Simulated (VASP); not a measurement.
# Ga2IN3 (P6/mmm) in VASP: single point with PBE

Aim: the single point of Ga2IN3 with PBE.

All numbers are computed with VASP 6.6.1; they aren't measurements. Logs are shortened: lines on timing, memory, paths and dates and some standing lists are left out, and cuts for length are marked.

### Step 1. The cell of the first run

Symmetry: P6/mmm, No. 191, hexagonal system. Conventional cell: a = 5.637 Å, b = 5.637 Å, c = 2.833 Å, α = 90.00°, β = 90.00°, γ = 120.00°. Within 2.9 Å of Ga (site symmetry -6m2) lie 6 N at 2.16 Å and 2 Ga at 2.83 Å. Within 3.7 Å of I (site symmetry 6/mmm) lie 2 I at 2.83 Å and 12 N at 3.15 Å and 6 Ga at 3.25 Å. Within 2.9 Å of N (site symmetry mmm) lie 4 Ga at 2.16 Å and 6 N at 2.82 to 2.83 Å.

The cell was generated, and may not be a known phase.

### Step 2. Single point, PBE

The input, INCAR:

```
SYSTEM = Ga2IN3
PREC = Accurate ; ENCUT = 520
EDIFF = 1E-6 ; ISMEAR = 0
SIGMA = 0.1 ; LREAL = .FALSE.
LASPH = .TRUE. ; NELM = 60
ALGO = Normal ; ISIF = 2
LWAVE = .FALSE. ; LCHARG = .TRUE.
GGA = PE ; LELF = .TRUE.
LVHAR = .TRUE. ; NBANDS = 33
```

The input, KPOINTS:

```
regular mesh
0
G
  6 6 4
  0 0 0
```

The input, POSCAR:

```
Ga2IN3
1.0
    5.6370167812      0.0000000000      0.0000000000
   -2.8185083906      4.8817997341      0.0000000000
    0.0000000000      0.0000000000      2.8330143604
Ga I N
2 1 3
Direct
    0.3333333333      0.6666666667      0.0000000000
    0.6666666667      0.3333333333      0.0000000000
    0.0000000000      0.0000000000      0.0000000000
    0.5000000000      0.0000000000      0.5000000000
    0.0000000000      0.5000000000      0.5000000000
    0.5000000000      0.5000000000      0.5000000000
```

Potentials or basis: VASP PAW PBE potentials, release 64 (Ga_d, I, N).

On the command line:

```bash
cat potpaw_PBE.64/Ga_d/POTCAR potpaw_PBE.64/I/POTCAR potpaw_PBE.64/N/POTCAR > POTCAR
mpirun -np 1 vasp_std > vasp.out
```

OUTCAR:

```text
SYSTEM = Ga2IN3
   PREC = Accurate
   ENCUT = 520
   EDIFF = 1E-6
   ISMEAR = 0
   LREAL = .FALSE.
   LASPH = .TRUE.
   NELM = 60
   ISIF = 2
   GGA = PE

 ion  position               nearest neighbor table
   1  0.333  0.667  0.000-   5 2.16   5 2.16   4 2.16   4 2.16   6 2.16   6 2.16
   2  0.667  0.333  0.000-   5 2.16   5 2.16   4 2.16   4 2.16   6 2.16   6 2.16
   3  0.000  0.000  0.000-
   4  0.500  0.000  0.500-   1 2.16   2 2.16   1 2.16   2 2.16
   5  0.000  0.500  0.500-   1 2.16   2 2.16   1 2.16   2 2.16
   6  0.500  0.500  0.500-   1 2.16   2 2.16   1 2.16   2 2.16

  LATTYP: Found a hexagonal cell.
 ALAT       =     5.6370167812
 C/A-ratio  =     0.5025733416

  Lattice vectors:

 A1 = (   5.6370167812,   0.0000000000,   0.0000000000)
 A2 = (  -2.8185083906,   4.8817997341,   0.0000000000)
 A3 = (   0.0000000000,   0.0000000000,   2.8330143604)

Analysis of symmetry for initial positions (statically):
=====================================================================
 Subroutine PRICEL returns:
 Original cell was already a primitive cell.

 Routine SETGRP: Setting up the symmetry group for a
 hexagonal supercell.

 Subroutine GETGRP returns: Found 24 space group operations
 (whereof 24 operations were pure point group operations)
 out of a pool of 24 trial point group operations.

The static configuration has the point symmetry D_6h.

Analysis of symmetry for dynamics (positions and initial velocities):
=====================================================================
 Subroutine PRICEL returns:
 Original cell was already a primitive cell.

 Routine SETGRP: Setting up the symmetry group for a
 hexagonal supercell.

 Subroutine GETGRP returns: Found 24 space group operations
 (whereof 24 operations were pure point group operations)
 out of a pool of 24 trial point group operations.

The dynamic configuration has the point symmetry D_6h.

 Subroutine INISYM returns: Found 24 space group operations
 (whereof 24 operations are pure point group operations),
[... 93 lines left out ...]
   ICHARG =      2    charge: 1-file 2-atom 10-const
   ISPIN  =      1    spin polarized calculation?
   LNONCOLLINEAR =      F non collinear calculations
   LSORBIT =      F    spin-orbit coupling
   LASPH  =      T    aspherical Exc in radial PAW
   ENCUT  =  520.0 eV  38.22 Ry    6.18 a.u.  10.48 10.48  5.27*2*pi/ulx,y,z
   NELM   =     60;   NELMIN=  2; NELMDL= -5     # of ELM steps
   EDIFF  = 0.1E-05   stopping-criterion for ELM
   LREAL  =      F    real-space projection
   EDIFFG = 0.1E-04   stopping-criterion for IOM
   NSW    =      0    number of steps for IOM
   IBRION =     -1    ionic relax: 0-MD 1-quasi-New 2-CG
   NFREE  =      0    steps in history (QN), initial steepest desc. (CG)
   ISIF   =      2    stress and relaxation
   ISYM   =      2    0-nonsym 1-usesym 2-fastsym
   POTIM  = 0.5000    time-step for ionic-motion
   TEBEG  =    0.0;   TEEND  =   0.0 temperature during run
   PSTRESS=    0.0 pullay stress
   NELECT =      48.0000    total number of electrons
   NUPDOWN=      -1.0000    fix difference up-down
   EMIN   =  10.00;   EMAX   =-10.00  energy-range for DOS
   EFERMI =   0.00;   METHOD = LEGACY
   ISMEAR =     0;   SIGMA  =   0.10  broadening in eV -4-tet -1-fermi 0-gaus
   EFERMI_NEDOS =   21; number of points for ismear=-14 and -15
   IALGO  =     38    algorithm
   IMIX   =      4    mixing-type and parameters
     AMIX     =   0.40;   BMIX     =  1.00
     AMIX_MAG =   1.60;   BMIX_MAG =  1.00
  volume/ion in A,a.u.               =      12.99        87.68
  Fermi-wavevector in a.u.,A,eV,Ry     =   1.392716  2.631852 26.390646  1.939658
  Thomas-Fermi vector in A             =   2.516432
   LORBIT       =      0    0 simple, 1 ext, 2 COOP (PROOUT), +10 PAW based schemes
   GGA     = PE    functional components
   LHFCALC =     F    Hartree Fock is set to
   AEXX    =    0.0000 exact exchange contribution
   IVDW    =     0    specifies the selected vdW correction
   LEPSILON=     F    determine dielectric tensor
   LRPA    =     F    only Hartree local field effects (RPA)
 non-spin polarized calculation
 Gauss-broadening in eV      SIGMA  =   0.10
  energy-cutoff  :      520.00
  volume of cell :       77.96
 maximum number of plane-waves:      2112
 NGX is ok and might be reduce to    42

 number of electron      47.9999980 magnetization

 Free energy of the ion-electron system (eV)
  ---------------------------------------------------
  ext. energy  EPLUGINS =         0.00000000
  ---------------------------------------------------
  free energy    TOTEN  =       -25.41188904 eV

  energy without entropy =      -25.38664574  energy(sigma->0) =      -25.39926739

 E-fermi :   6.6359     XC(G=0): -11.6398

 val. band max:        6.6227246935   @ k =   0.3333  -0.0000   0.2500
 cond. band min:       6.6415167481   @ k =   0.3333   0.3333   0.2500
 fundamental gap:      0.0187920546
 Fermi energy:         6.6359046386

 k-point     1 :       0.0000    0.0000    0.0000
  band No.  band energies     occupation
      1      -9.6658      2.00000
      2      -8.0148      2.00000
      3      -8.0148      2.00000
      4      -7.7224      2.00000
      5      -7.6862      2.00000
      6      -7.4946      2.00000
[... 745 lines left out ...]
     32      14.2850      0.00000
     33      15.3904      0.00000

------------------------ aborting loop because EDIFF is reached ----------------------------------------

  FORCE on cell =-STRESS in cart. coord.  units (eV):
  Direction    XX          YY          ZZ          XY          YZ          ZX
  --------------------------------------------------------------------------------------
  -------------------------------------------------------------------------------------
  Total        0.1406376      0.1406376      0.2230429      0.0000000      0.0000000      0.0000000
  in kB        2.8902398      2.8902398      4.5837505      0.0000000      0.0000000      0.0000000
  external PRESSURE =       3.4547434 kB  Pullay stress =       0.0000000 kB

 VOLUME and BASIS-vectors are now :
 -----------------------------------------------------------------------------
  energy-cutoff  :      520.00
  volume of cell :       77.96
      direct lattice vectors                 reciprocal lattice vectors
     5.637016781  0.000000000  0.000000000     0.177398798  0.102421244  0.000000000
    -2.818508391  4.881799734  0.000000000     0.000000000  0.204842487  0.000000000
     0.000000000  0.000000000  2.833014360     0.000000000  0.000000000  0.352980915

 POSITION                                       TOTAL-FORCE (eV/Angst)
 -----------------------------------------------------------------------------------
     -0.00000      3.25453      0.00000        -0.000000     -0.000000      0.000000
      2.81851      1.62727      0.00000         0.000000      0.000000     -0.000000
      0.00000      0.00000      0.00000        -0.000000      0.000000     -0.000000
      2.81851      0.00000      1.41651        -0.000000      0.000000     -0.000000
     -1.40925      2.44090      1.41651        -0.000000      0.000000     -0.000000
      1.40925      2.44090      1.41651        -0.000000      0.000000     -0.000000
 -----------------------------------------------------------------------------------
    total drift:                               -0.000000      0.000000      0.000000

  FREE ENERGIE OF THE ION-ELECTRON SYSTEM (eV)
  ---------------------------------------------------
  free  energy   TOTEN  =       -25.4118890433 eV

  energy  without entropy=      -25.3866457386  energy(sigma->0) =      -25.39926739
```

It took 85 s on 1 thread of AMD EPYC 9R14 (Zen 4), shared host; peak memory 0.18 GiB.

Results:

- Free energy: -25.4119 eV
- Pressure: 0.3 GPa
- Band gap on the k mesh: zero (bands 24 and 25 overlap by 1.73 eV)

Levels at points of the mesh, in eV from the Fermi level:
```tsv
k point	band 22	band 23	band 24	band 25	band 26	band 27
(0.00, 0.00, 0.00)	0.26	0.26	1.18	1.18	1.43	4.08
(0.50, 0.00, 0.00)	-0.34	-0.31	0.26	0.69	3.81	3.92
(0.00, 0.00, 0.50)	-1.91	-1.91	-0.84	0.31	0.31	0.57
(0.50, 0.00, 0.50)	-0.88	-0.75	-0.69	-0.14	0.41	1.54
```

Caveat: the k points lie up to 0.55 Å⁻¹ apart, too coarse for converged energies and pressures of a metal; spin-orbit coupling is left out, which moves the levels of the heavy elements.
